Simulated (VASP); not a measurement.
Crystal: Mg2Si3N.

```
Mg Si N
1.0
     3.88452    0.00000    0.00000
     0.00000    3.88452    0.00000
     0.00000    0.00000    5.86741
Mg Si N
2 3 1
Direct
  0.00000 0.50000 0.50000
  0.50000 0.00000 0.50000
  0.00000 0.00000 0.50000
  0.00000 0.50000 0.00000
  0.50000 0.00000 0.00000
  0.50000 0.50000 0.50000
```

The cell was generated, and may not be a known phase.

```yaml
Program: VASP 6.6.1
Task: relaxation of cell and atoms
Functional: PBE
Potentials_or_basis: VASP PAW PBE potentials, release 64 (Mg, Si, N)
Cutoff: 600 eV
k_mesh: 4 × 4 × 3
Occupations: gaussian, width 0.2 eV
Spin: no spin polarisation
```

At the start: pressure 45.1 GPa; volume 14.76 Å³/atom.

Question: Where does the relaxation end?

Answer: Over 11 steps the energy falls by 1043.6 meV/atom and the volume is 19.93 Å³/atom (+35.1 %); space group P4/mmm (No. 123, to 0.1 Å) before and after.

The path:
| step | energy change (eV) | largest force (eV/Å) | pressure (GPa) | volume (Å³) |
| --- | --- | --- | --- | --- |
| 1 | 0.0000 | 0.0000 | 45.09 | 88.54 |
| 2 | -5.4283 | 0.0000 | -7.43 | 149.70 |
| 3 | -6.0194 | 0.0000 | -0.89 | 126.66 |
| 4 | -6.0251 | 0.0000 | -1.87 | 128.95 |
| 5 | -6.0251 | 0.0000 | -1.51 | 128.07 |
| 6 | -6.1373 | 0.0000 | -0.95 | 124.61 |
| 7 | -6.2091 | 0.0000 | 2.42 | 114.11 |
| 8 | -6.2498 | 0.0000 | 0.44 | 118.96 |
| 9 | -6.2547 | 0.0000 | 0.81 | 117.87 |
| 10 | -6.2548 | 0.0000 | 0.89 | 117.66 |
| 11 | -6.2614 | 0.0000 | -0.11 | 119.58 |

Final structure:
```
Mg Si N
1.0
     4.74232    0.00000    0.00000
     0.00000    4.74232    0.00000
     0.00000    0.00000    5.31734
Mg Si N
2 3 1
Direct
  0.00000 0.50000 0.50000
  0.50000 0.00000 0.50000
  0.00000 0.00000 0.50000
  0.00000 0.50000 0.00000
  0.50000 0.00000 0.00000
  0.50000 0.50000 0.50000
```

Caveat: the k points lie up to 0.39 Å⁻¹ apart in the final cell, too coarse for converged energies and pressures of a metal; the volume moved by over 15 % at a fixed basis, so the end points are rough; an odd number of electrons without spin polarisation forces a metal; a magnetic or distorted state may lie lower.

Cost: the PBE cell relaxation behind this (6 atoms in its input) took 2.5 min (wall time) on one MPI rank of Intel Xeon 8481C. Launch command: `mpirun -np 1 vasp_std > vasp.out`. The host was shared, so the time is rough.
